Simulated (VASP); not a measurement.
# Ti (Fm-3m) in VASP: settings compared, part 2 of 2

VASP 6.6.1. Earlier steps stand in the parts before.

## (3) Relaxation of cell and atoms, LDA

INCAR

```
SYSTEM = Ti
  PREC = Accurate
  ENCUT = 500
  EDIFF = 1E-7
  ISMEAR = -1
  SIGMA = 0.05
  LREAL = .False.
  LASPH = .True.
  NELM = 120
  ALGO = Normal
  ISIF = 3
  LWAVE = .False.
  LCHARG = .False.
  GGA = CA
  IBRION = 2
  NSW = 60
  EDIFFG = -0.03
  GGA_COMPAT = .False.
  NELMIN = 4
```

KPOINTS

```
regular mesh
0
Gamma
  15 15 15
  0 0 0
```

POSCAR

```
Ti
1.0
    0.0000000000      2.0300000000      2.0300000000
    2.0300000000      0.0000000000      2.0300000000
    2.0300000000      2.0300000000      0.0000000000
Ti
1
Direct
    0.0000000000      0.0000000000      0.0000000000
```

Potentials or basis: VASP PAW LDA potentials, release 64 (Ti_sv).

Started as:

```console
> cat potpaw_LDA.64/Ti_sv/POTCAR > POTCAR
> mpirun -np 1 vasp_std > vasp.out
```

It took 72 s on 1 thread of Intel Xeon 8259CL, shared host; peak memory 0.15 GiB.

The run converged. Its results:

```
Free energy                           : -8.5057 eV
Relaxed volume                        : 16.01 Å³/atom
Relaxed cell                          : a = 2.829 Å, b = 2.829 Å, c = 2.829 Å, α = 60.00°, β = 60.00°, γ = 60.00°
Space group after relaxing (to 0.1 Å) : Fm-3m (No. 225)
Energy gained by relaxing             : 11.6 meV/atom
Ionic steps                           : 3
Pressure after relaxing               : 0.0 GPa
Band gap on the k mesh                : zero (bands 6 and 7 overlap by 1.22 eV)
```

Step by step:
| step | energy change (eV) | largest force (eV/Å) | pressure (GPa) | volume (Å³) |
| --- | --- | --- | --- | --- |
| 1 | 0.0000 | 0.0000 | -5.00 | 16.73 |
| 2 | -0.0052 | 0.0000 | 4.17 | 15.50 |
| 3 | -0.0116 | 0.0000 | 0.02 | 16.01 |

Final structure:
```
Ti
1.0
     0.00000    2.00040    2.00040
     2.00040    0.00000    2.00040
     2.00040    2.00040    0.00000
Ti
1
Direct
  0.00000 0.00000 0.00000
```

Levels at points of the mesh, in eV from the Fermi level:
| k point | band 4 | band 5 | band 6 | band 7 | band 8 | band 9 |
| --- | --- | --- | --- | --- | --- | --- |
| (0.00, 0.00, 0.00) | -32.02 | -6.20 | 0.88 | 0.88 | 0.88 | 2.68 |

LDA usually gives volumes a few per cent too small. Zero-point motion and thermal expansion aren't in these numbers.

## (4) Relaxation of cell and atoms, r2SCAN+D4

POSCAR is that of step 3.

INCAR.step1

```
SYSTEM = Ti
PREC = Accurate
ENCUT = 550
ISMEAR = -1
SIGMA = 0.05
LREAL = .False.
LASPH = .True.
NELM = 120
GGA = PE
ALGO = Normal
EDIFF = 1E-5
LWAVE = .True.
LCHARG = .False.
GGA_COMPAT = .False.
IBRION = 2
ISIF = 3
EDIFFG = -0.005
NELMIN = 4
NSW = 100
```

INCAR.step2

```
SYSTEM = Ti
PREC = Accurate
ENCUT = 550
EDIFF = 1E-7
ISMEAR = -1
SIGMA = 0.05
LREAL = .False.
LASPH = .True.
NELM = 120
ALGO = Normal
ISIF = 3
LWAVE = .False.
LCHARG = .False.
METAGGA = R2SCAN
LMIXTAU = .True.
IVDW = 13
VDW_S6 = 1.0
VDW_S8 = 0.6018749
VDW_A1 = 0.51559235
VDW_A2 = 5.77342911
IBRION = 2
NSW = 60
EDIFFG = -0.03
ISTART = 1
GGA_COMPAT = .False.
NELMIN = 4
```

KPOINTS is that of step 3.

Potentials or basis: VASP PAW PBE potentials, release 64 (Ti_sv).

Started as:

```console
> cat potpaw_PBE.64/Ti_sv/POTCAR > POTCAR
> cp INCAR.step1 INCAR
> mpirun -np 1 vasp_std > vasp.out
> cp INCAR.step2 INCAR
> mpirun -np 1 vasp_std > vasp.out
```

OUTCAR:

```text
SYSTEM = Ti
   PREC = Accurate
   ENCUT = 550
   EDIFF = 1E-7
   ISMEAR = -1
   LREAL = .False.
   LASPH = .True.
   NELM = 120
   ISIF = 3
   METAGGA = R2SCAN
   IVDW = 13
   IBRION = 2
   NSW = 60
   EDIFFG = -0.03
   ISTART = 1
   NELMIN = 4

 ion  position               nearest neighbor table
   1  0.000  0.000  0.000-

  LATTYP: Found a face centered cubic cell.
 ALAT       =     4.0600000000

  Lattice vectors:

 A1 = (   0.0000000000,   2.0300000000,   2.0300000000)
 A2 = (   2.0300000000,   0.0000000000,   2.0300000000)
 A3 = (   2.0300000000,   2.0300000000,   0.0000000000)

Analysis of symmetry for initial positions (statically):
=====================================================================
 Subroutine PRICEL returns:
 Original cell was already a primitive cell.

 Routine SETGRP: Setting up the symmetry group for a
 face centered cubic supercell.

 Subroutine GETGRP returns: Found 48 space group operations
 (whereof 48 operations were pure point group operations)
 out of a pool of 48 trial point group operations.

The static configuration has the point symmetry O_h .

Analysis of symmetry for dynamics (positions and initial velocities):
=====================================================================
 Subroutine PRICEL returns:
 Original cell was already a primitive cell.

 Routine SETGRP: Setting up the symmetry group for a
 face centered cubic supercell.

 Subroutine GETGRP returns: Found 48 space group operations
 (whereof 48 operations were pure point group operations)
[... 146 lines left out ...]
  ---------------------------------------------------
  free energy    TOTEN  =       -12.87618286 eV

  energy without entropy =      -12.86477196  energy(sigma->0) =      -12.87047741

------------------------ aborting loop because EDIFF is reached ----------------------------------------

  DFT-D4 for vdW energy calculation

  Edisp (eV):   -0.06966
[... 69 lines left out ...]
--------------------------------------- Ionic step        3  -------------------------------------------

 number of electron      12.0000002 magnetization

 Free energy of the ion-electron system (eV)
  ---------------------------------------------------
  ext. energy  EPLUGINS =         0.00000000
  ---------------------------------------------------
  free energy    TOTEN  =       -12.88621568 eV

  energy without entropy =      -12.87422812  energy(sigma->0) =      -12.88022190

 E-fermi :   8.2535     XC(G=0): -12.4226

 val. band max:        8.1976585146   @ k =   0.3333   0.0000   0.0000
 cond. band min:       8.2722280639   @ k =  -0.4000   0.3333   0.1333
 fundamental gap:      0.0745695493
 Fermi energy:         8.2534829002

 k-point     1 :       0.0000    0.0000    0.0000
  band No.  band energies     occupation
      1     -50.7908      2.00000
      2     -25.5916      2.00000
      3     -25.5916      2.00000
      4     -25.5916      2.00000
      5       1.7774      2.00000
      6       9.2547      0.00000
      7       9.2547      0.00000
      8       9.2547      0.00000
      9      11.0629      0.00000
     10      11.0629      0.00000
[... 287 lines left out ...]
 k-point    24 :       0.2000    0.1333    0.0000
  band No.  band energies     occupation
      1     -50.7452      2.00000
      2     -25.7919      2.00000
      3     -25.6529      2.00000
      4     -25.6474      2.00000
      5       3.0455      2.00000
      6       8.4046      0.09280
      7       9.7184      0.00000
      8       9.7764      0.00000
      9      10.3592      0.00000
     10      11.3141      0.00000

 [... further k-points ...]

------------------------ aborting loop because EDIFF is reached ----------------------------------------

  DFT-D4 for vdW energy calculation

  Edisp (eV):   -0.06740
[... 24 lines left out ...]
  FREE ENERGIE OF THE ION-ELECTRON SYSTEM (eV)
  ---------------------------------------------------
  free  energy   TOTEN  =       -12.9536118904 eV

  energy  without entropy=      -12.9416243295  energy(sigma->0) =      -12.94761811

 reached required accuracy - stopping structural energy minimisation
```

Wall time 7.1 min (1 thread of Intel Xeon 8259CL, shared host); peak memory 0.17 GiB.

What came out:

- Free energy: -12.9536 eV
- Relaxed volume: 17.33 Å³/atom
- Relaxed cell: a = 2.905 Å, b = 2.905 Å, c = 2.905 Å, α = 60.00°, β = 60.00°, γ = 60.00°
- Space group after relaxing (to 0.1 Å): Fm-3m (No. 225)
- Energy gained by relaxing: 7.8 meV/atom
- Ionic steps: 3
- Pressure after relaxing: 0.0 GPa
- Band gap on the k mesh: zero (bands 6 and 7 overlap by 1.29 eV)
- Dispersion energy per atom: -0.067 eV

The path:
```
step  energy change (eV)  largest force (eV/Å)  pressure (GPa)  volume (Å³)
   1              0.0000                0.0000            4.25        16.73
   2             -0.0029                0.0000           -3.05        17.83
   3             -0.0078                0.0000           -0.01        17.33
```

Final structure:
```yaml
crystal:
  lattice:
    - [0.00000, 2.05410, 2.05410]
    - [2.05410, 0.00000, 2.05410]
    - [2.05410, 2.05410, 0.00000]
  atoms:
    - { symbol: Ti, position: [0.00000, 0.00000, 0.00000] }
```

Levels at points of the mesh, in eV from the Fermi level:
```tsv
k point	band 4	band 5	band 6	band 7	band 8	band 9
(0.00, 0.00, 0.00)	-33.85	-6.48	1.00	1.00	1.00	2.81
```

Caveat: the PAW data sets were made with another functional, which shifts forces and pressure a little.

## (5) The runs side by side

| level | potentials or basis | cutoff (eV) | gap on the mesh (eV) | pressure (GPa) | relaxed volume (Å³/atom) |
| --- | --- | --- | --- | --- | --- |
| BLYP+D3(BJ) | VASP PAW PBE potentials, release 64 (Ti_sv) | 500 | none | -0.1 | 15.51 |
| LDA | VASP PAW LDA potentials, release 64 (Ti_sv) | 500 | none | 0.0 | 16.01 |
| r2SCAN+D4 | VASP PAW PBE potentials, release 64 (Ti_sv) | 550 | none | 0.0 | 17.33 |

Alike in all rows: task relaxation of cell and atoms; no spin polarisation; cell relaxed; k mesh 15 × 15 × 15; smearing fermi-dirac 0.05 eV.

Caveats: the PAW data sets were made with another functional, which shifts forces and pressure a little (at least some runs); the dispersion term is far too large for a dense solid, which distorts pressure and volume (at least some runs).

Total energies depend on the potentials used, so only differences within one code and one set of settings carry meaning.

The gap in the log of VASP goes by the Fermi energy; the results here count the filled bands.